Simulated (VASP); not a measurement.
# CdSe (R3m) in VASP: a series of runs

The runs below take CdSe through single point, with HSE06, r2SCAN.

Program: VASP 6.6.1. These are calculated values, not measurements. Logs are shortened: lines on timing, memory, paths and dates and some standing lists are left out, and cuts for length are marked.

### 1 The cell of the first run

It takes space group R3m (No. 160, trigonal). Conventional cell: a = 4.512 Å, b = 4.512 Å, c = 10.255 Å, α = 90.00°, β = 90.00°, γ = 120.00°. Cd (site symmetry 3m) has 4 Se at 2.67 to 2.71 Å within 3.5 Å. Se (site symmetry 3m) has 4 Cd at 2.67 to 2.71 Å within 3.5 Å.

### 2 Single point, HSE06 (epitaxial 111 strain +4.0%)

Contents of POSCAR:

```
CdSe
1.0
   -0.1534428726      3.0370493315      3.0370493315
    3.0370493315     -0.1534428726      3.0370493315
    3.0370493315      3.0370493315     -0.1534428726
Cd Se
1 1
Direct
   -0.0049977614     -0.0049977614     -0.0049977614
    0.2549977614      0.2549977614      0.2549977614
```

Contents of INCAR.step1:

```
SYSTEM = CdSe
PREC = Accurate ; ENCUT = 520
EDIFF = 1E-5 ; ISMEAR = 0
SIGMA = 0.01 ; LREAL = .False.
LASPH = .True. ; NELM = 60
ALGO = Normal ; ISIF = 2
LWAVE = .True. ; LCHARG = .False.
GGA = PE ; NBANDS = 16
KPAR = 2
```

Contents of INCAR.step2:

```
SYSTEM = CdSe
PREC = Accurate ; ENCUT = 520
EDIFF = 1E-6 ; ISMEAR = 0
SIGMA = 0.01 ; LREAL = .False.
LASPH = .True. ; NELM = 60
ALGO = Normal ; ISIF = 2
LWAVE = .False. ; LCHARG = .False.
GGA = PE ; LHFCALC = .True.
HFSCREEN = 0.2079 ; PRECFOCK = Normal
ISTART = 1 ; NBANDS = 16
KPAR = 2
```

Contents of KPOINTS:

```
regular mesh
0
Gamma
  6 6 6
  0 0 0
```

Potentials or basis: VASP PAW PBE potentials, release 64 (Cd, Se).

On the command line:

```
> cat potpaw_PBE.64/Cd/POTCAR potpaw_PBE.64/Se/POTCAR > POTCAR
> cp INCAR.step1 INCAR
> mpirun -np 2 vasp_std > vasp.out
> cp INCAR.step2 INCAR
> mpirun -np 2 vasp_std > vasp.out
```

OUTCAR:

```text
SYSTEM = CdSe
   PREC = Accurate
   ENCUT = 520
   EDIFF = 1E-6
   ISMEAR = 0
   LREAL = .False.
   LASPH = .True.
   NELM = 60
   ISIF = 2
   GGA = PE
   LHFCALC = .True.
   HFSCREEN = 0.2079
   PRECFOCK = Normal
   ISTART = 1

 ion  position               nearest neighbor table
   1  0.995  0.995  0.995-   2 2.67   2 2.71   2 2.71   2 2.71
   2  0.255  0.255  0.255-   1 2.67   1 2.71   1 2.71   1 2.71

  LATTYP: Found a trigonal (rhomboedric) cell.
 ALAT       =     4.2977764017
 COS(alpha) =     0.4489033872

  Lattice vectors:

 A1 = (  -0.1534428726,   3.0370493315,   3.0370493315)
 A2 = (   3.0370493315,  -0.1534428726,   3.0370493315)
 A3 = (   3.0370493315,   3.0370493315,  -0.1534428726)

Analysis of symmetry for initial positions (statically):
=====================================================================
 Subroutine PRICEL returns:
 Original cell was already a primitive cell.

 Routine SETGRP: Setting up the symmetry group for a
 trigonal (rhombohedral) supercell.

 Subroutine GETGRP returns: Found  6 space group operations
 (whereof  6 operations were pure point group operations)
 out of a pool of 12 trial point group operations.

The static configuration has the point symmetry C_3v.

Analysis of symmetry for dynamics (positions and initial velocities):
=====================================================================
 Subroutine PRICEL returns:
 Original cell was already a primitive cell.

 Routine SETGRP: Setting up the symmetry group for a
 trigonal (rhombohedral) supercell.

 Subroutine GETGRP returns: Found  6 space group operations
 (whereof  6 operations were pure point group operations)
 out of a pool of 12 trial point group operations.

The dynamic configuration has the point symmetry C_3v.

 Subroutine INISYM returns: Found  6 space group operations
 (whereof  6 operations are pure point group operations),
 and found     1 'primitive' translations

----------------------------------------------------------------------------------------

                                     Primitive cell

  volume of cell :      60.2678

  direct lattice vectors                    reciprocal lattice vectors
    -0.153442873  3.037049332  3.037049332    -0.152654105  0.160777157  0.160777157
     3.037049332 -0.153442873  3.037049332     0.160777157 -0.152654105  0.160777157
     3.037049332  3.037049332 -0.153442873     0.160777157  0.160777157 -0.152654105

  length of vectors
     4.297776402  4.297776402  4.297776402     0.273864683  0.273864683  0.273864683

  position of ions in fractional coordinates (direct lattice)
     0.995002239  0.995002239  0.995002239
     0.254997761  0.254997761  0.254997761

  ion indices of the primitive-cell ions
   primitive index   ion index
                 1           1
                 2           2

----------------------------------------------------------------------------------------

 KPOINTS: regular mesh

Automatic generation of k-mesh.
 Grid dimensions read from file:
 generate k-points for:    6    6    6

 Generating k-lattice:

  Cartesian coordinates                     Fractional coordinates (reciprocal lattice)
    -0.025442351  0.026796193  0.026796193     0.166666667  0.000000000  0.000000000
     0.026796193 -0.025442351  0.026796193     0.000000000  0.166666667  0.000000000
     0.026796193  0.026796193 -0.025442351     0.000000000  0.000000000  0.166666667

  Length of vectors
     0.045644114  0.045644114  0.045644114

  Shift w.r.t. Gamma in fractional coordinates (k-lattice)
     0.000000000  0.000000000  0.000000000

 Subroutine IBZKPT returns following result:
 ===========================================

 Found     32 irreducible k-points:

 Following reciprocal coordinates:
            Coordinates               Weight
  0.000000  0.000000  0.000000      1.000000
  0.166667 -0.000000 -0.000000      6.000000
  0.333333  0.000000 -0.000000      6.000000
  0.500000  0.000000 -0.000000      3.000000
  0.166667  0.166667 -0.000000      6.000000
  0.333333  0.166667 -0.000000     12.000000
[... 16 lines left out ...]
  0.500000  0.500000  0.166667      6.000000
 -0.333333  0.500000  0.166667     12.000000
 [... further k-points ...]
   k-points           NKPTS =     32   k-points in BZ     NKDIM =    216   number of bands    NBANDS=     16
   number of dos      NEDOS =    301   number of ions     NIONS =      2
   total plane-waves  NPLWV =  32768
   dimension x,y,z NGX =    32 NGY =   32 NGZ =   32
   dimension x,y,z NGXF=    64 NGYF=   64 NGZF=   64
   ions per type =               1   1
   NGX,Y,Z   is equivalent  to a cutoff of  12.38, 12.38, 12.38 a.u.
   NGXF,Y,Z  is equivalent  to a cutoff of  24.76, 24.76, 24.76 a.u.
 SYSTEM =  CdSe
   PREC   = accura    normal or accurate (medium, high low for compatibility)
   ISTART =      1    job   : 0-new  1-cont  2-samecut
   ICHARG =      0    charge: 1-file 2-atom 10-const
   ISPIN  =      1    spin polarized calculation?
   LNONCOLLINEAR =      F non collinear calculations
   LSORBIT =      F    spin-orbit coupling
   LASPH  =      T    aspherical Exc in radial PAW
   ENCUT  =  520.0 eV  38.22 Ry    6.18 a.u.   7.99  7.99  7.99*2*pi/ulx,y,z
   NELM   =     60;   NELMIN=  2; NELMDL=  0     # of ELM steps
   EDIFF  = 0.1E-05   stopping-criterion for ELM
   LREAL  =      F    real-space projection
   EDIFFG = 0.1E-04   stopping-criterion for IOM
   NSW    =      0    number of steps for IOM
   IBRION =     -1    ionic relax: 0-MD 1-quasi-New 2-CG
   NFREE  =      0    steps in history (QN), initial steepest desc. (CG)
   ISIF   =      2    stress and relaxation
   ISYM   =      3    0-nonsym 1-usesym 2-fastsym
   POTIM  = 0.5000    time-step for ionic-motion
   TEBEG  =    0.0;   TEEND  =   0.0 temperature during run
   PSTRESS=    0.0 pullay stress
   NELECT =      18.0000    total number of electrons
   NUPDOWN=      -1.0000    fix difference up-down
   EMIN   =  10.00;   EMAX   =-10.00  energy-range for DOS
   EFERMI =   0.00;   METHOD = LEGACY
   ISMEAR =     0;   SIGMA  =   0.01  broadening in eV -4-tet -1-fermi 0-gaus
   EFERMI_NEDOS =   21; number of points for ismear=-14 and -15
   IALGO  =     38    algorithm
   IMIX   =      1    mixing-type and parameters
     AMIX     =   0.40;   BMIX     =  1.00
     AMIX_MAG =   1.60;   BMIX_MAG =  1.00
  volume/ion in A,a.u.               =      30.13       203.35
  Fermi-wavevector in a.u.,A,eV,Ry     =   1.094302  2.067931 16.292940  1.197497
  Thomas-Fermi vector in A             =   2.230604
   LORBIT       =      0    0 simple, 1 ext, 2 COOP (PROOUT), +10 PAW based schemes
   GGA     = PE    functional components
   LHFCALC =     T    Hartree Fock is set to
   PRECFOCK=normal    Normal, Fast or Accurate (Low or Medium for compatibility)
   ENCUT4O =  -1.0   cutoff for four orbital integrals eV
   NKREDX  =     1    reduce k-point grid by
   NKREDY  =     1    reduce k-point grid by
   NKREDZ  =     1    reduce k-point grid by
   AEXX    =    0.2500 exact exchange contribution
   HFSCREEN=    0.2079 screening length (either q_TF or 0.3 A-1)
   HFSCREENC=   0.2079 screening length for correlation (either q_TF or 0.3 A-1)
   ENCUTFOCK=  -1.0 apply spherical cutoff to Coloumb kernel
   IVDW    =     0    specifies the selected vdW correction
   LEPSILON=     F    determine dielectric tensor
   LRPA    =     F    only Hartree local field effects (RPA)
 non-spin polarized calculation
 Gauss-broadening in eV      SIGMA  =   0.01
  energy-cutoff  :      520.00
  volume of cell :       60.27
 maximum number of plane-waves:      1641
  NGX = 24; NGY = 24; NGZ = 24

 number of electron      18.0000004 magnetization

 Free energy of the ion-electron system (eV)
  ---------------------------------------------------
  ext. energy  EPLUGINS =         0.00000000
  ---------------------------------------------------
  free energy    TOTEN  =        -6.80409373 eV

  energy without entropy =       -6.80409373  energy(sigma->0) =       -6.80409373

 E-fermi :   0.0355     XC(G=0):  -7.1530

 val. band max:       -0.0221302821   @ k =   0.0000   0.0000   0.0000
 cond. band min:       1.1749715969   @ k =   0.0000   0.0000   0.0000
 fundamental gap:      1.1971018790
 Fermi energy:         0.0355333848

 k-point     1 :       0.0000    0.0000    0.0000
  band No.  band energies     occupation
      1     -13.4680      2.00000
      2      -9.1232      2.00000
      3      -9.1232      2.00000
      4      -9.1132      2.00000
      5      -8.8211      2.00000
      6      -8.8211      2.00000
[... 8 lines left out ...]
     15      11.9049      0.00000
     16      11.9049      0.00000

 k-point     2 :       0.1667   -0.0000   -0.0000
  band No.  band energies     occupation
      1     -13.3849      2.00000
      2      -9.1003      2.00000
      3      -9.0975      2.00000
      4      -9.0318      2.00000
      5      -8.8236      2.00000
      6      -8.8190      2.00000
[... 8 lines left out ...]
     15      11.0905      0.00000
     16      11.4566      0.00000

 k-point     3 :       0.3333    0.0000   -0.0000
  band No.  band energies     occupation
      1     -13.2175      2.00000
      2      -9.0630      2.00000
      3      -9.0600      2.00000
      4      -8.8219      2.00000
      5      -8.8130      2.00000
      6      -8.7653      2.00000
[... 8 lines left out ...]
     15      10.9201      0.00000
     16      11.8636      0.00000

 k-point     4 :       0.5000    0.0000   -0.0000
  band No.  band energies     occupation
      1     -13.1337      2.00000
      2      -9.0501      2.00000
      3      -9.0438      2.00000
      4      -8.8163      2.00000
      5      -8.7981      2.00000
      6      -8.5650      2.00000
[... 8 lines left out ...]
     15      12.2638      0.00000
     16      12.7300      0.00000
[... 324 lines left out ...]
 k-point    22 :      -0.1667    0.3333    0.1667
  band No.  band energies     occupation
      1     -13.1067      2.00000
      2      -9.0133      2.00000
      3      -8.9900      2.00000
      4      -8.8659      2.00000
      5      -8.8032      2.00000
      6      -8.5925      2.00000
[... 8 lines left out ...]
     15      12.5645      0.00000
     16      13.5528      0.00000

 k-point    23 :       0.5000    0.5000    0.1667
  band No.  band energies     occupation
      1     -13.0304      2.00000
      2      -8.9836      2.00000
      3      -8.9407      2.00000
      4      -8.8973      2.00000
      5      -8.7823      2.00000
      6      -8.4648      2.00000
[... 8 lines left out ...]
     15      13.7525      0.00000
     16      14.3566      0.00000

 k-point    24 :      -0.3333    0.5000    0.1667
  band No.  band energies     occupation
      1     -13.0136      2.00000
      2      -8.9766      2.00000
      3      -8.9485      2.00000
      4      -8.8715      2.00000
      5      -8.7973      2.00000
      6      -8.3990      2.00000
[... 8 lines left out ...]
     15      13.2651      0.00000
     16      13.5913      0.00000

 [... further k-points ...]

------------------------ aborting loop because EDIFF is reached ----------------------------------------

  FORCE on cell =-STRESS in cart. coord.  units (eV):
  Direction    XX          YY          ZZ          XY          YZ          ZX
  --------------------------------------------------------------------------------------
  -------------------------------------------------------------------------------------
  Total       -0.6579395     -0.6579395     -0.6579395      0.4135458      0.4135458      0.4135458
  in kB      -17.4908666    -17.4908666    -17.4908666     10.9938309     10.9938309     10.9938309
  external PRESSURE =     -17.4908666 kB  Pullay stress =       0.0000000 kB

 VOLUME and BASIS-vectors are now :
 -----------------------------------------------------------------------------
  energy-cutoff  :      520.00
  volume of cell :       60.27
      direct lattice vectors                 reciprocal lattice vectors
    -0.153442873  3.037049332  3.037049332    -0.152654105  0.160777157  0.160777157
     3.037049332 -0.153442873  3.037049332     0.160777157 -0.152654105  0.160777157
     3.037049332  3.037049332 -0.153442873     0.160777157  0.160777157 -0.152654105

 POSITION                                       TOTAL-FORCE (eV/Angst)
 -----------------------------------------------------------------------------------
      5.89107      5.89107      5.89107         0.006423      0.006423      0.006423
      1.50975      1.50975      1.50975        -0.006423     -0.006423     -0.006423
 -----------------------------------------------------------------------------------
    total drift:                               -0.000261     -0.000267     -0.000260

  FREE ENERGIE OF THE ION-ELECTRON SYSTEM (eV)
  ---------------------------------------------------
  free  energy   TOTEN  =        -6.8040937332 eV

  energy  without entropy=       -6.8040937332  energy(sigma->0) =       -6.80409373
```

Run time: 55 min. Hardware: 2 MPI ranks of Intel Xeon Platinum 8488C (Sapphire Rapids), shared host; peak memory 0.31 GiB.

What came out:

| Quantity | Value |
| --- | --- |
| Free energy | -6.8041 eV |
| Pressure | -1.7 GPa |
| Largest force | 0.011 eV/Å |
| Band gap on the k mesh | 1.20 eV |

Forces on the atoms (eV/Å):
```
Cd   0.006  0.006  0.006
Se  -0.006 -0.006 -0.006
```

Stress tensor (GPa, compression positive):
```
-1.75  1.10  1.10
 1.10 -1.75  1.10
 1.10  1.10 -1.75
```

Caveat: the cell differs from its parent crystal (epitaxial 111 strain +4.0%); the structure was generated, so it needn't be the stable form of CdSe; the PAW data sets were made with another functional, which shifts forces and pressure a little.

[end of part 1 of 2]
